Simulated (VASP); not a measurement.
# Hf in VASP: single point with PBEsol+D4

Aim: the single point of Hf with PBEsol+D4.

All numbers are computed with VASP 6.6.1; they aren't measurements. Logs are shortened: lines on timing, memory, paths and dates and some standing lists are left out, and cuts for length are marked.

### Step 1. The cell of the first run

The cell holds a slab with vacuum, 3 atoms: a = 3.154 Å, b = 3.154 Å, c = 25.235 Å, α = 90.00°, β = 90.00°, γ = 120.00°.

### Step 2. Single point, PBEsol+D4

INCAR reads:

```
SYSTEM = Hf
PREC = Accurate ; ENCUT = 400
EDIFF = 1E-6 ; ISMEAR = 1
SIGMA = 0.1 ; LREAL = .False.
LASPH = .True. ; NELM = 120
ALGO = Normal ; ISIF = 2
LWAVE = .False. ; LCHARG = .False.
LDIPOL = .True. ; IDIPOL = 3
DIPOL = 0.5 0.5 0.372 ; GGA = PS
IVDW = 13 ; NBANDS = 22
GGA_COMPAT = .False. ; NELMDL = -8
```

KPOINTS reads:

```
Automatic mesh
0
Gamma
  12 12 1
  0 0 0
```

POSCAR reads:

```
Hf
1.0
    3.1543023929      0.0000000000      0.0000000000
   -1.5771511964      2.7317060034      0.0000000000
    0.0000000000      0.0000000000     25.2352403944
Hf
3
Direct
    0.6666666667      0.3333333333      0.2773898679
    0.3333333333      0.6666666667      0.3702776609
    0.6666666667      0.3333333333      0.4688004303
```

Potentials or basis: VASP PAW PBE potentials, release 64 (Hf_pv).

On the command line:

```sh
$ cat potpaw_PBE.64/Hf_pv/POTCAR > POTCAR
$ mpirun -np 1 vasp_std > vasp.out
```

OUTCAR:

```text
SYSTEM = Hf
   PREC = Accurate
   ENCUT = 400
   EDIFF = 1E-6
   ISMEAR = 1
   LREAL = .False.
   LASPH = .True.
   NELM = 120
   ISIF = 2
   GGA = PS
   IVDW = 13
   NELMDL = -8

 ion  position               nearest neighbor table
   1  0.667  0.333  0.277-   2 2.97   2 2.97   2 2.97
   2  0.333  0.667  0.370-   1 2.97   1 2.97   1 2.97   3 3.08   3 3.08   3 3.08
   3  0.667  0.333  0.469-   2 3.08   2 3.08   2 3.08

  LATTYP: Found a hexagonal cell.
 ALAT       =     3.1543023929
 C/A-ratio  =     8.0002603591

  Lattice vectors:

 A1 = (   3.1543023929,   0.0000000000,   0.0000000000)
 A2 = (  -1.5771511964,   2.7317060034,   0.0000000000)
 A3 = (   0.0000000000,   0.0000000000,  25.2352403944)

Analysis of symmetry for initial positions (statically):
=====================================================================
 Subroutine PRICEL returns:
 Original cell was already a primitive cell.

 Routine SETGRP: Setting up the symmetry group for a
 hexagonal supercell.

 Subroutine GETGRP returns: Found  6 space group operations
 (whereof  6 operations were pure point group operations)
 out of a pool of 24 trial point group operations.

The static configuration has the point symmetry C_3v.

Analysis of symmetry for dynamics (positions and initial velocities):
=====================================================================
 Subroutine PRICEL returns:
 Original cell was already a primitive cell.

 Routine SETGRP: Setting up the symmetry group for a
 hexagonal supercell.

 Subroutine GETGRP returns: Found  6 space group operations
 (whereof  6 operations were pure point group operations)
 out of a pool of 24 trial point group operations.

The dynamic configuration has the point symmetry C_3v.

 Subroutine INISYM returns: Found  6 space group operations
 (whereof  6 operations are pure point group operations),
 and found     1 'primitive' translations

----------------------------------------------------------------------------------------

                                     Primitive cell

  volume of cell :     217.4426

  direct lattice vectors                    reciprocal lattice vectors
     3.154302393  0.000000000  0.000000000     0.317027309  0.183035802  0.000000000
    -1.577151196  2.731706003  0.000000000     0.000000000  0.366071605  0.000000000
     0.000000000  0.000000000 25.235240394     0.000000000  0.000000000  0.039627124

  length of vectors
     3.154302393  3.154302393 25.235240394     0.366071605  0.366071605  0.039627124

  position of ions in fractional coordinates (direct lattice)
     0.666666667  0.333333333  0.277389868
     0.333333333  0.666666667  0.370277661
     0.666666667  0.333333333  0.468800430

  ion indices of the primitive-cell ions
   primitive index   ion index
                 1           1
                 2           2
                 3           3

----------------------------------------------------------------------------------------

 KPOINTS: Automatic mesh

Automatic generation of k-mesh.
 Grid dimensions read from file:
 generate k-points for:   12   12    1

 Generating k-lattice:

  Cartesian coordinates                     Fractional coordinates (reciprocal lattice)
     0.026418942  0.015252984  0.000000000     0.083333333  0.000000000  0.000000000
     0.000000000  0.030505967  0.000000000     0.000000000  0.083333333  0.000000000
     0.000000000  0.000000000  0.039627124     0.000000000  0.000000000  1.000000000

  Length of vectors
     0.030505967  0.030505967  0.039627124

  Shift w.r.t. Gamma in fractional coordinates (k-lattice)
     0.000000000  0.000000000  0.000000000

 Subroutine IBZKPT returns following result:
 ===========================================

 Found     19 irreducible k-points:

 Following reciprocal coordinates:
            Coordinates               Weight
  0.000000  0.000000  0.000000      1.000000
  0.083333  0.000000  0.000000      6.000000
  0.166667  0.000000  0.000000      6.000000
  0.250000 -0.000000  0.000000      6.000000
  0.333333 -0.000000  0.000000      6.000000
  0.416667 -0.000000  0.000000      6.000000
[... 11 lines left out ...]
  0.333333  0.250000  0.000000     12.000000
  0.333333  0.333333  0.000000      2.000000
   k-points           NKPTS =     19   k-points in BZ     NKDIM =     19   number of bands    NBANDS=     22
   number of dos      NEDOS =    301   number of ions     NIONS =      3
   total plane-waves  NPLWV =  96768
   dimension x,y,z NGX =    24 NGY =   24 NGZ =  168
   dimension x,y,z NGXF=    48 NGYF=   48 NGZF=  336
   ions per type =               3
   NGX,Y,Z   is equivalent  to a cutoff of  12.65, 12.65, 11.07 a.u.
   NGXF,Y,Z  is equivalent  to a cutoff of  25.30, 25.30, 22.14 a.u.
 SYSTEM =  Hf
   PREC   = accura    normal or accurate (medium, high low for compatibility)
   ISTART =      0    job   : 0-new  1-cont  2-samecut
   ICHARG =      2    charge: 1-file 2-atom 10-const
   ISPIN  =      1    spin polarized calculation?
   LNONCOLLINEAR =      F non collinear calculations
   LSORBIT =      F    spin-orbit coupling
   LASPH  =      T    aspherical Exc in radial PAW
   ENCUT  =  400.0 eV  29.40 Ry    5.42 a.u.   5.14  5.14 41.15*2*pi/ulx,y,z
   NELM   =    120;   NELMIN=  2; NELMDL= -8     # of ELM steps
   EDIFF  = 0.1E-05   stopping-criterion for ELM
   LREAL  =      F    real-space projection
   EDIFFG = 0.1E-04   stopping-criterion for IOM
   NSW    =      0    number of steps for IOM
   IBRION =     -1    ionic relax: 0-MD 1-quasi-New 2-CG
   NFREE  =      0    steps in history (QN), initial steepest desc. (CG)
   ISIF   =      2    stress and relaxation
   ISYM   =      2    0-nonsym 1-usesym 2-fastsym
   POTIM  = 0.5000    time-step for ionic-motion
   TEBEG  =    0.0;   TEEND  =   0.0 temperature during run
   PSTRESS=    0.0 pullay stress
   NELECT =      30.0000    total number of electrons
   NUPDOWN=      -1.0000    fix difference up-down
   EMIN   =  10.00;   EMAX   =-10.00  energy-range for DOS
   EFERMI =   0.00;   METHOD = LEGACY
   ISMEAR =     1;   SIGMA  =   0.10  broadening in eV -4-tet -1-fermi 0-gaus
   EFERMI_NEDOS =   21; number of points for ismear=-14 and -15
   IALGO  =     38    algorithm
   IMIX   =      4    mixing-type and parameters
     AMIX     =   0.40;   BMIX     =  1.00
     AMIX_MAG =   1.60;   BMIX_MAG =  1.00
  volume/ion in A,a.u.               =      72.48       489.13
  Fermi-wavevector in a.u.,A,eV,Ry     =   0.845929  1.598573  9.736262  0.715595
  Thomas-Fermi vector in A             =   1.961195
   LORBIT       =      0    0 simple, 1 ext, 2 COOP (PROOUT), +10 PAW based schemes
   GGA     = PS    functional components
   LHFCALC =     F    Hartree Fock is set to
   AEXX    =    0.0000 exact exchange contribution
   IVDW    =    13    specifies the selected vdW correction
   LEPSILON=     F    determine dielectric tensor
   LRPA    =     F    only Hartree local field effects (RPA)
 non-spin polarized calculation
 Methfessel and Paxton  Order N= 1 SIGMA  =   0.10
  energy-cutoff  :      400.00
  volume of cell :      217.44
 maximum number of plane-waves:      3983
 NGX is ok and might be reduce to    24

 dipolmoment           0.000000      0.000000      0.004306 electrons x Angstroem

 number of electron      30.0000002 magnetization

 dipolmoment           0.000000      0.000000     -0.003246 electrons x Angstroem

 Free energy of the ion-electron system (eV)
  ---------------------------------------------------
  ext. energy  EPLUGINS =         0.00000000
  ---------------------------------------------------
  free energy    TOTEN  =       -29.40053046 eV

  energy without entropy =      -29.39927269  energy(sigma->0) =      -29.40011120

 E-fermi :  -1.4722     XC(G=0):  -4.2402

 val. band max:       -1.4782221009   @ k =   0.3333   0.3333   0.0000
 cond. band min:      -1.4721390443   @ k =   0.0833   0.0833   0.0000
 fundamental gap:      0.0060830566
 Fermi energy:        -1.4721528761

 k-point     1 :       0.0000    0.0000    0.0000
  band No.  band energies     occupation
      1     -32.4171      2.00000
      2     -32.2226      2.00000
      3     -31.7629      2.00000
      4     -31.7629      2.00000
      5     -31.7038      2.00000
      6     -31.7038      2.00000
[... 14 lines left out ...]
     21       0.3190     -0.00000
     22       0.3190     -0.00000

 k-point     2 :       0.0833    0.0000    0.0000
  band No.  band energies     occupation
      1     -32.4030      2.00000
      2     -32.2207      2.00000
      3     -31.8092      2.00000
      4     -31.7735      2.00000
      5     -31.7553      2.00000
      6     -31.7149      2.00000
[... 14 lines left out ...]
     21       0.3839     -0.00000
     22       0.4985     -0.00000

 k-point     3 :       0.1667    0.0000    0.0000
  band No.  band energies     occupation
      1     -32.3645      2.00000
      2     -32.2178      2.00000
      3     -31.9324      2.00000
      4     -31.8849      2.00000
      5     -31.8023      2.00000
      6     -31.7449      2.00000
[... 14 lines left out ...]
     21       0.4186     -0.00000
     22       1.0188      0.00000
[... 351 lines left out ...]
 k-point    18 :       0.3333    0.2500    0.0000
  band No.  band energies     occupation
      1     -32.3173      2.00000
      2     -32.2712      2.00000
      3     -32.2344      2.00000
      4     -32.1272      2.00000
      5     -32.1095      2.00000
      6     -32.0765      2.00000
[... 14 lines left out ...]
     21       2.3348      0.00000
     22       2.5254      0.00000

 k-point    19 :       0.3333    0.3333    0.0000
  band No.  band energies     occupation
      1     -32.2629      2.00000
      2     -32.2338      2.00000
      3     -32.2213      2.00000
      4     -32.1781      2.00000
      5     -32.1672      2.00000
      6     -32.1147      2.00000
[... 14 lines left out ...]
     21       2.4175      0.00000
     22       2.7778      0.00000

------------------------ aborting loop because EDIFF is reached ----------------------------------------

 vacuum level on the upper side and lower side of the slab       (xc-potential included)        -0.042         0.024

  DFT-D4 for vdW energy calculation

  Edisp (eV):   -0.23154

  FORCE on cell =-STRESS in cart. coord.  units (eV):
  Direction    XX          YY          ZZ          XY          YZ          ZX
  --------------------------------------------------------------------------------------
  -------------------------------------------------------------------------------------
  Total      -2.55910    -2.55910    -0.31972    -0.00000     0.00000     0.00000
  in kB     -18.85612   -18.85612    -2.35580    -0.00000     0.00000     0.00000
  external pressure =      -13.36 kB  Pullay stress =        0.00 kB

 VOLUME and BASIS-vectors are now :
 -----------------------------------------------------------------------------
  energy-cutoff  :      400.00
  volume of cell :      217.44
      direct lattice vectors                 reciprocal lattice vectors
     3.154302393  0.000000000  0.000000000     0.317027309  0.183035802  0.000000000
    -1.577151196  2.731706003  0.000000000     0.000000000  0.366071605  0.000000000
     0.000000000  0.000000000 25.235240394     0.000000000  0.000000000  0.039627124

 POSITION                                       TOTAL-FORCE (eV/Angst)
 -----------------------------------------------------------------------------------
      1.57715      0.91057      7.00000        -0.000000     -0.000000     -0.219680
     -0.00000      1.82114      9.34405         0.000000      0.000000      0.540382
      1.57715      0.91057     11.83029         0.000000      0.000000     -0.320702
 -----------------------------------------------------------------------------------
    total drift:                               -0.000000      0.000000      0.000952

  FREE ENERGIE OF THE ION-ELECTRON SYSTEM (eV)
  ---------------------------------------------------
  free  energy   TOTEN  =       -29.6320687710 eV

  energy  without entropy=      -29.6308110023  energy(sigma->0) =      -29.63164951

 vacuum level on the upper side and lower side of the slab         2.836         2.904
```

It took 2.8 min on 1 thread of Intel Xeon 8481C, shared host; peak memory 0.31 GiB.

Results:

```yaml
Free_energy: -29.6321 eV
Largest_force: 0.540 eV/Å
Band_gap_on_the_k_mesh: zero (bands 15 and 16 overlap by 1.26 eV)
Dispersion_energy_per_atom: -0.077 eV
```

Forces in eV/Å, atoms in the order of the input:
```
Hf   0.000  0.000 -0.220
Hf   0.000  0.000  0.540
Hf   0.000  0.000 -0.321
```

Levels at points of the mesh, in eV from the Fermi level:
| k point | band 13 | band 14 | band 15 | band 16 | band 17 | band 18 |
| --- | --- | --- | --- | --- | --- | --- |
| (0.00, 0.00, 0.00) | -0.16 | -0.03 | 0.87 | 1.14 | 1.14 | 1.22 |
| (0.50, 0.00, 0.00) | -1.48 | -1.16 | 0.08 | 0.84 | 1.31 | 1.57 |

Caveat: the PAW data sets were made with another functional, which shifts forces and pressure a little; spin-orbit coupling is left out, which moves the levels of the heavy elements.
